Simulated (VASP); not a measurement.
Runs of VASP 6.6.1 on Li2ICl. The structure is that of space group P4/mmm (No. 123), or close to it. The cells are those of the table. 

| cell | gap on the mesh (eV) | pressure (GPa) |
| --- | --- | --- |
| a = 3.951, b = 3.951, c = 5.480 Å, 4 atoms | 4.56 | 1.7 |
| a = 4.085, b = 4.085, c = 5.666 Å, 4 atoms | 4.51 | -0.8 |
| a = 3.881, b = 3.881, c = 5.382 Å, 4 atoms | 4.49 | (a) |
| a = 4.019, b = 4.019, c = 5.575 Å, 4 atoms | 4.62 | (c) |
| a = 4.149, b = 4.149, c = 5.754 Å, 4 atoms | (b) | -1.6 |

Alike in all rows: task single point; level PBE; potentials or basis VASP PAW PBE potentials, release 64 (Cl, Li_sv, I); no spin polarisation; k mesh 4 × 4 × 2; cutoff (eV) 750; smearing gaussian 0.01 eV.

**Question.** Estimate the missing entries.

**Answer.** (a) 3.6; (b) 4.37; (c) 0.3.

Caveats: all runs use coarse meshes; spin-orbit coupling is left out, which moves the levels of the heavy elements.

A k mesh can miss the band edges, and the runs leave out spin-orbit coupling on I.

Timing: 5 timed runs behind this (PBE single point; inputs of 4 atoms) took 11 to 19 s of wall time each (median 12 s), on one MPI rank of Intel Xeon 6975P-C (Granite Rapids). Launch command: `mpirun -np 1 vasp_std > vasp.out`. The hosts were shared, so the times are rough.
